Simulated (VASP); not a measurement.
Wanted: the native input for a VASP 6.6.1 run.

- Task: single point
- Functional: PBEsol
- Potentials or basis: VASP PAW PBE potentials, release 64 (Fe, Co)
- Cutoff: 600 eV
- k mesh: 18 × 18 × 18
- Occupations: gaussian, width 0.15 eV
- Spin: no spin polarisation
- Dipole correction: no
- Further INCAR settings: ALGO = Normal; EDIFF = 1e-06; NBANDS = 16

The structure of FeCo lies in POSCAR:

```
FeCo
1.0
    2.6208384551      0.0000000000      0.0000000000
    0.0000000000      2.6208384551      0.0000000000
    0.0000000000      0.0000000000      2.6208384551
Fe Co
1 1
Direct
    0.5000000000      0.5000000000      0.5000000000
    0.0000000000      0.0000000000      0.0000000000
```

These files were run (other wordings do the same):

INCAR

```
PREC = Accurate
ENCUT = 600
EDIFF = 1E-6
ISMEAR = 0
SIGMA = 0.15
LREAL = F
LASPH = T
NELM = 120
ALGO = Normal
ISIF = 2
LWAVE = F
LCHARG = F
GGA = PS
NBANDS = 16
GGA_COMPAT = F
```

KPOINTS

```
Automatic mesh
0
Gamma
  18 18 18
```

Potentials or basis: VASP PAW PBE potentials, release 64 (Fe, Co).

Command:

```console
$ cat potpaw_PBE.64/Fe/POTCAR potpaw_PBE.64/Co/POTCAR > POTCAR
$ mpirun -np 1 vasp_std > vasp.out
```

It gave:

The pressure is 42.2 GPa and the band gap on the k mesh is zero (an odd number of electrons rules out a gap without spin polarisation).

Caveat: the cell stands under pressure; the PAW data sets were made with another functional, which shifts forces and pressure a little; the run has no spin polarisation.

Wall time 47 s on 1 thread of Intel Xeon 8259CL (shared host), peak memory 0.22 GiB.
